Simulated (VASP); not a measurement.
# V (Fd-3m) in VASP: further runs

V is run at these levels: PBE; tasks: relaxation of cell and atoms.

Everything below comes from runs of VASP 6.6.1. Logs are shortened: lines on timing, memory, paths and dates and some standing lists are left out, and cuts for length are marked.

### 1 The cell of the first run

Symmetry: Fd-3m, No. 227, cubic system. Conventional cell: a = 4.138 Å, b = 4.138 Å, c = 4.138 Å, α = 90.00°, β = 90.00°, γ = 90.00°. Within 2.4 Å of V (site symmetry -43m) lie 4 V at 1.79 Å.

This isn't the form of V at room conditions, which is bcc.

### 2 Relaxation of cell and atoms, PBE, target pressure 220 GPa, at which the enthalpy is minimised

INCAR reads:

```
  PREC = Accurate
  ENCUT = 600
  EDIFF = 1E-6
  ISMEAR = -1
  SIGMA = 0.05
  LREAL = F
  LASPH = T
  NELM = 100
  ALGO = Normal
  ISIF = 3
  LWAVE = F
  LCHARG = F
  GGA = PE
  IBRION = 2
  NSW = 32
  EDIFFG = -0.005
  PSTRESS = 2200.0
```

KPOINTS reads:

```
Automatic mesh
0
Gamma
  15 15 15
```

POSCAR reads:

```
V
1.0
    0.0000000000      2.0690942286      2.0690942286
    2.0690942286      0.0000000000      2.0690942286
    2.0690942286      2.0690942286      0.0000000000
V
2
Direct
   -0.1250000000     -0.1250000000     -0.1250000000
    0.1250000000      0.1250000000      0.1250000000
```

Potentials or basis: VASP PAW PBE potentials, release 64 (V_sv).

On the command line:

```
$ cat potpaw_PBE.64/V_sv/POTCAR > POTCAR
$ mpirun -np 1 vasp_std > vasp.out
```

OUTCAR:

```text
PREC = Accurate
   ENCUT = 600
   EDIFF = 1E-6
   ISMEAR = -1
   LREAL = F
   LASPH = T
   NELM = 100
   ISIF = 3
   GGA = PE
   IBRION = 2
   NSW = 32
   EDIFFG = -0.005
   PSTRESS = 2200.0

 ion  position               nearest neighbor table
   1  0.875  0.875  0.875-   2 1.79   2 1.79   2 1.79   2 1.79
   2  0.125  0.125  0.125-   1 1.79   1 1.79   1 1.79   1 1.79

  LATTYP: Found a face centered cubic cell.
 ALAT       =     4.1381884572

  Lattice vectors:

 A1 = (   0.0000000000,   2.0690942286,   2.0690942286)
 A2 = (   2.0690942286,   0.0000000000,   2.0690942286)
 A3 = (   2.0690942286,   2.0690942286,   0.0000000000)

Analysis of symmetry for initial positions (statically):
=====================================================================
 Subroutine PRICEL returns:
 Original cell was already a primitive cell.

 Routine SETGRP: Setting up the symmetry group for a
 face centered cubic supercell.

 Subroutine GETGRP returns: Found 48 space group operations
 (whereof 12 operations were pure point group operations)
 out of a pool of 48 trial point group operations.

The static configuration has the point symmetry D_3d.
 The point group associated with its full space group is O_h .

Analysis of symmetry for dynamics (positions and initial velocities):
=====================================================================
 Subroutine PRICEL returns:
 Original cell was already a primitive cell.

 Routine SETGRP: Setting up the symmetry group for a
 face centered cubic supercell.

 Subroutine GETGRP returns: Found 48 space group operations
 (whereof 12 operations were pure point group operations)
 out of a pool of 48 trial point group operations.

The dynamic configuration has the point symmetry D_3d.
 The point group associated with its full space group is O_h .

 Subroutine INISYM returns: Found 48 space group operations
 (whereof 12 operations are pure point group operations),
 and found     1 'primitive' translations

----------------------------------------------------------------------------------------

                                     Primitive cell

  volume of cell :      17.7162

  direct lattice vectors                    reciprocal lattice vectors
     0.000000000  2.069094229  2.069094229    -0.241651633  0.241651633  0.241651633
     2.069094229  0.000000000  2.069094229     0.241651633 -0.241651633  0.241651633
     2.069094229  2.069094229  0.000000000     0.241651633  0.241651633 -0.241651633
[... 102 lines left out ...]
   IMIX   =      4    mixing-type and parameters
     AMIX     =   0.40;   BMIX     =  1.00
     AMIX_MAG =   1.60;   BMIX_MAG =  1.00
  volume/ion in A,a.u.               =       8.86        59.78
  Fermi-wavevector in a.u.,A,eV,Ry     =   1.860411  3.515668 47.091545  3.461131
  Thomas-Fermi vector in A             =   2.908429
   LORBIT       =      0    0 simple, 1 ext, 2 COOP (PROOUT), +10 PAW based schemes
   GGA     = PE    functional components
   LHFCALC =     F    Hartree Fock is set to
   AEXX    =    0.0000 exact exchange contribution
   IVDW    =     0    specifies the selected vdW correction
   LEPSILON=     F    determine dielectric tensor
   LRPA    =     F    only Hartree local field effects (RPA)
 conjugate gradient relaxation of ions
 non-spin polarized calculation
  energy-cutoff  :      600.00
  volume of cell :       17.72
 maximum number of plane-waves:       609
   NGX = 11   NGY = 11   NGZ = 11

--------------------------------------- Ionic step        1  -------------------------------------------

 number of electron      26.0000003 magnetization

 Free energy of the ion-electron system (eV)
  ---------------------------------------------------
  ext. energy  EPLUGINS =         0.00000000
  ---------------------------------------------------
  free energy    TOTEN  =        -5.35790823 eV

  energy without entropy =       -5.33961229  energy(sigma->0) =       -5.34876026

------------------------ aborting loop because EDIFF is reached ----------------------------------------

  FORCE on cell =-STRESS in cart. coord.  units (eV):
  Direction    XX          YY          ZZ          XY          YZ          ZX
  --------------------------------------------------------------------------------------
  -------------------------------------------------------------------------------------
  Total       29.5508205     29.5508205     29.5508205      0.0000000      0.0000000      0.0000000
  in kB     2672.4483654   2672.4483654   2672.4483654      0.0000000      0.0000000      0.0000000
  external PRESSURE =     472.4483654 kB  Pullay stress =    2200.0000000 kB
[... 97 lines left out ...]
  energy  without entropy=       -6.9109290171  energy(sigma->0) =       -6.91937178

  enthalpy is  TOTEN    =        18.8445757337 eV   P V=       25.7723902813

[... ionic steps 4 to 11 ...]

--------------------------------------- Ionic step       12  -------------------------------------------

 number of electron      25.9999987 magnetization

------------------------ aborting loop because EDIFF is reached ----------------------------------------
[... 71 lines left out ...]
--------------------------------------- Ionic step       14  -------------------------------------------

 number of electron      25.9999987 magnetization

 Free energy of the ion-electron system (eV)
  ---------------------------------------------------
  ext. energy  EPLUGINS =         0.00000000
  ---------------------------------------------------
  free energy    TOTEN  =        -6.71320870 eV

  energy without entropy =       -6.69626184  energy(sigma->0) =       -6.70473527

 E-fermi :  15.8187     XC(G=0): -14.5939

 val. band max:       15.8168850365   @ k =  -0.2667   0.2000   0.0667
 cond. band min:      15.8275291806   @ k =   0.4000   0.2000   0.0000
 fundamental gap:      0.0106441441
 Fermi energy:        15.8187338105

 k-point     1 :       0.0000    0.0000    0.0000
  band No.  band energies     occupation
      1     -50.3380      2.00000
      2     -45.7313      2.00000
      3     -24.0925      2.00000
      4     -24.0925      2.00000
      5     -24.0925      2.00000
      6     -20.4340      2.00000
[... 457 lines left out ...]
      4     -24.4587      2.00000
      5     -23.8024      2.00000
      6     -20.6480      2.00000
[... 9 lines left out ...]
     16      18.4885      0.00000
     17      18.6675      0.00000

 [... further k-points ...]

------------------------ aborting loop because EDIFF is reached ----------------------------------------

  FORCE on cell =-STRESS in cart. coord.  units (eV):
  Direction    XX          YY          ZZ          XY          YZ          ZX
  --------------------------------------------------------------------------------------
  -------------------------------------------------------------------------------------
  Total       25.5611208     25.5611208     25.5611208      0.0000000      0.0000000      0.0000000
  in kB     2200.6005969   2200.6005969   2200.6005969      0.0000000      0.0000000      0.0000000
  external PRESSURE =       0.6005969 kB  Pullay stress =    2200.0000000 kB
[... 21 lines left out ...]
  energy  without entropy=       -6.6962618358  energy(sigma->0) =       -6.70473527

  enthalpy is  TOTEN    =        18.8409358444 eV   P V=       25.5541445466

 reached required accuracy - stopping structural energy minimisation
```

It took 1.9 min on 1 thread of AMD EPYC 9R45 (Zen 5), shared host; peak memory 0.14 GiB.

What came out:

* Free energy: -6.7132 eV
* Relaxed volume: 9.31 Å³/atom
* Relaxed cell: a = 2.975 Å, b = 2.975 Å, c = 2.975 Å, α = 60.00°, β = 60.00°, γ = 60.00°
* Space group after relaxing (to 0.1 Å): Fd-3m (No. 227)
* Energy change on relaxing (the run minimises the enthalpy): -677.7 meV/atom
* Ionic steps: 14
* Pressure after relaxing: 220.1 GPa
* Band gap on the k mesh: zero (bands 13 and 14 overlap by 2.61 eV)

The path:
```tsv
step	energy change (eV)	largest force (eV/Å)	pressure (GPa)	volume (Å³)
1	0.0000	0.0000	267.24	17.72
2	-6.2984	0.0000	56.38	25.29
3	-1.5699	0.0000	212.61	18.77
4	-1.3647	0.0000	219.77	18.62
5	-1.3395	0.0000	220.62	18.60
6	-1.3410	0.0000	220.57	18.60
7	-1.3456	0.0000	220.40	18.60
8	-1.3456	0.0000	220.43	18.60
9	-1.3458	0.0000	220.42	18.60
10	-1.3461	0.0000	220.41	18.60
11	-1.3467	0.0000	220.40	18.60
12	-1.3479	0.0000	220.38	18.60
13	-1.3504	0.0000	220.24	18.61
14	-1.3553	0.0000	220.06	18.61
```

Final structure:
```cif
data_structure
_symmetry_space_group_name_H-M 'P 1'
_symmetry_Int_Tables_number 1
_cell_length_a 2.9746
_cell_length_b 2.9746
_cell_length_c 2.9746
_cell_angle_alpha 60.000
_cell_angle_beta 60.000
_cell_angle_gamma 60.000
_cell_volume 18.61
loop_
_atom_site_label
_atom_site_type_symbol
_atom_site_fract_x
_atom_site_fract_y
_atom_site_fract_z
_atom_site_occupancy
V1 V 0.87500 0.87500 0.87500 1
V2 V 0.12500 0.12500 0.12500 1
```

Caveat: the cell is relaxed towards a set pressure, so the run minimises the enthalpy, not the energy; atoms lie so close that the PAW spheres overlap strongly, which falsifies energies and pressures.

### 3 Relaxation of cell and atoms, PBE, target pressure 220 GPa, at which the enthalpy is minimised

This run uses another cell than the first one, of 8.92 Å³/atom.

INCAR reads:

```
SYSTEM = V
PREC     = Accurate       ! precision mode
ENCUT    = 600            ! plane-wave cutoff, eV
EDIFF    = 1E-7           ! SCF threshold, eV
ISMEAR   = -1             ! smearing method
SIGMA    = 0.05           ! smearing width, eV
LREAL    = .False.        ! projectors in reciprocal space
LASPH    = .True.         ! aspherical terms in the spheres
NELM     = 100            ! most SCF steps
ALGO     = Normal         ! electronic algorithm
ISIF     = 3              ! what is computed and relaxed
LWAVE    = .False.        ! write WAVECAR
LCHARG   = .False.        ! write CHGCAR
GGA      = PE             ! functional
IBRION   = 2              ! ionic algorithm
NSW      = 60             ! ionic steps
EDIFFG   = -0.005         ! ionic threshold
PSTRESS  = 2200.0
```

KPOINTS reads:

```
regular mesh
0
Gamma
  15 15 15
  0 0 0
```

POSCAR reads:

```
V
1.0
    0.0000000000      2.0739490386      2.0739490386
    2.0739490386      0.0000000000      2.0739490386
    2.0739490386      2.0739490386      0.0000000000
V
2
Direct
   -0.1250000000     -0.1250000000     -0.1250000000
    0.1250000000      0.1250000000      0.1250000000
```

Potentials or basis: VASP PAW PBE potentials, release 64 (V_sv).

On the command line:

```
$ cat potpaw_PBE.64/V_sv/POTCAR > POTCAR
$ mpirun -np 1 vasp_std > vasp.out
```

Wall time 2.4 min (1 thread of AMD EPYC 9R45 (Zen 5), shared host); peak memory 0.14 GiB.

Results (log left out):

```
Free energy                                                : -6.7158 eV
Relaxed volume                                             : 9.31 Å³/atom
Relaxed cell                                               : a = 2.975 Å, b = 2.975 Å, c = 2.975 Å, α = 60.00°, β = 60.00°, γ = 60.00°
Space group after relaxing (to 0.1 Å)                      : Fd-3m (No. 227)
Energy change on relaxing (the run minimises the enthalpy) : -576.0 meV/atom
Ionic steps                                                : 15
Pressure after relaxing                                    : 220.0 GPa
Band gap on the k mesh                                     : zero (bands 13 and 14 overlap by 2.61 eV)
```

The path:
```
step  energy change (eV)  largest force (eV/Å)  pressure (GPa)  volume (Å³)
   1              0.0000                0.0000          260.07        17.84
   2             -5.6838                0.0000           69.15        24.24
   3             -1.3056                0.0000          214.63        18.73
   4             -1.1559                0.0000          219.87        18.61
   5             -1.1343                0.0000          220.61        18.60
   6             -1.1360                0.0000          220.54        18.60
   7             -1.1412                0.0000          220.37        18.60
   8             -1.1412                0.0000          220.37        18.60
   9             -1.1414                0.0000          220.37        18.60
  10             -1.1419                0.0000          220.36        18.60
  11             -1.1427                0.0000          220.31        18.61
  12             -1.1445                0.0000          220.25        18.61
  13             -1.1479                0.0000          220.16        18.61
  14             -1.1548                0.0000          219.90        18.61
  15             -1.1521                0.0000          220.00        18.61
```

Final structure:
```
V
1.0
     0.00000    2.10339    2.10339
     2.10339    0.00000    2.10339
     2.10339    2.10339    0.00000
V
2
Direct
  0.87500 0.87500 0.87500
  0.12500 0.12500 0.12500
```

Levels at points of the mesh, in eV from the Fermi level:
```tsv
k point	band 10	band 11	band 12	band 13	band 14	band 15	band 16	band 17
(0.00, 0.00, 0.00)	-4.31	-4.31	-1.55	-1.55	-1.55	2.75	2.75	2.75
```

Caveat: the cell is relaxed towards a set pressure, so the run minimises the enthalpy, not the energy; atoms lie so close that the PAW spheres overlap strongly, which falsifies energies and pressures.

### 4 Relaxation of cell and atoms, PBE, target pressure 220 GPa, at which the enthalpy is minimised

INCAR reads:

```
SYSTEM = V
PREC = Accurate
ENCUT = 500
EDIFF = 1E-7
ISMEAR = -1
SIGMA = 0.05
LREAL = .FALSE.
LASPH = .TRUE.
NELM = 120
ALGO = Normal
ISIF = 3
LWAVE = .FALSE.
LCHARG = .FALSE.
GGA = PE
IBRION = 2
NSW = 32
EDIFFG = -0.005
PSTRESS = 2200.0
GGA_COMPAT = .FALSE.
NELMIN = 4
```

KPOINTS reads:

```
regular mesh
0
G
  15 15 15
  0 0 0
```

POSCAR reads:

```
V
1.0
    0.0000000000      2.0690942289      2.0690942289
    2.0690942289      0.0000000000      2.0690942289
    2.0690942289      2.0690942289      0.0000000000
V
2
Direct
   -0.1250000000     -0.1250000000     -0.1250000000
    0.1250000000      0.1250000000      0.1250000000
```

On the command line:

```
$ cat potpaw_PBE.64/V_sv/POTCAR > POTCAR
$ mpirun -np 1 vasp_std > vasp.out
```

Run time: 3.7 min. Hardware: 1 thread of Intel Xeon (Emerald Rapids), shared host; peak memory 0.16 GiB.

The run converged. Its results:

```yaml
Free_energy: -6.6987 eV
Relaxed_volume: 9.30 Å³/atom
Relaxed_cell: a = 2.974 Å, b = 2.974 Å, c = 2.974 Å, α = 60.00°, β = 60.00°, γ = 60.00°
Space_group_after_relaxing_to_0.1_Å: Fd-3m (No. 227)
Energy_change_on_relaxing_the_run_minimises_the_enthalpy: -671.7 meV/atom
Ionic_steps: 14
Pressure_after_relaxing: 220.0 GPa
Band_gap_on_the_k_mesh: zero (bands 13 and 14 overlap by 2.61 eV)
```

Step by step:
| step | energy change (eV) | largest force (eV/Å) | pressure (GPa) | volume (Å³) |
| --- | --- | --- | --- | --- |
| 1 | 0.0000 | 0.0000 | 267.06 | 17.72 |
| 2 | -6.2326 | 0.0000 | 55.40 | 25.26 |
| 3 | -1.5468 | 0.0000 | 212.83 | 18.75 |
| 4 | -1.3492 | 0.0000 | 219.78 | 18.61 |
| 5 | -1.3243 | 0.0000 | 220.66 | 18.59 |
| 6 | -1.3261 | 0.0000 | 220.61 | 18.59 |
| 7 | -1.3312 | 0.0000 | 220.42 | 18.59 |
| 8 | -1.3313 | 0.0000 | 220.42 | 18.59 |
| 9 | -1.3315 | 0.0000 | 220.41 | 18.59 |
| 10 | -1.3319 | 0.0000 | 220.40 | 18.59 |
| 11 | -1.3327 | 0.0000 | 220.37 | 18.59 |
| 12 | -1.3342 | 0.0000 | 220.32 | 18.60 |
| 13 | -1.3373 | 0.0000 | 220.23 | 18.60 |
| 14 | -1.3435 | 0.0000 | 219.99 | 18.60 |

Final structure:
```xyz
2
Lattice="0.0000 2.1030 2.1030 2.1030 0.0000 2.1030 2.1030 2.1030 0.0000" Properties=species:S:1:pos:R:3 pbc="T T T"
V     3.6803    3.6803    3.6803
V     0.5258    0.5258    0.5258
```

Levels at points of the mesh, in eV from the Fermi level:
```tsv
k point	band 11	band 12	band 13	band 14	band 15	band 16
(0.00, 0.00, 0.00)	-4.31	-1.56	-1.56	-1.56	2.75	2.75
```

Caveat: the cell is relaxed towards a set pressure, so the run minimises the enthalpy, not the energy; atoms lie so close that the PAW spheres overlap strongly, which falsifies energies and pressures.

### 5 Overview

```tsv
cell	cutoff (eV)	gap on the mesh (eV)	pressure (GPa)
relaxed to 220 GPa from a = 2.926 Å, angles 60.0°, 2 atoms	600	none	220.1
relaxed to 220 GPa from a = 2.933 Å, angles 60.0°, 2 atoms	600	none	220.0
relaxed to 220 GPa from a = 2.926 Å, angles 60.0°, 2 atoms	500	none	220.0
```

Alike in all rows: task relaxation of cell and atoms; level PBE; potentials or basis VASP PAW PBE potentials, release 64 (V_sv); no spin polarisation; k mesh 15 × 15 × 15; smearing fermi-dirac 0.05 eV.

Caveats: the cell is relaxed towards a set pressure, so the run minimises the enthalpy, not the energy; atoms lie so close that the PAW spheres overlap strongly, which falsifies energies and pressures.

Total energies depend on the potentials used, so only differences within one code and one set of settings carry meaning.
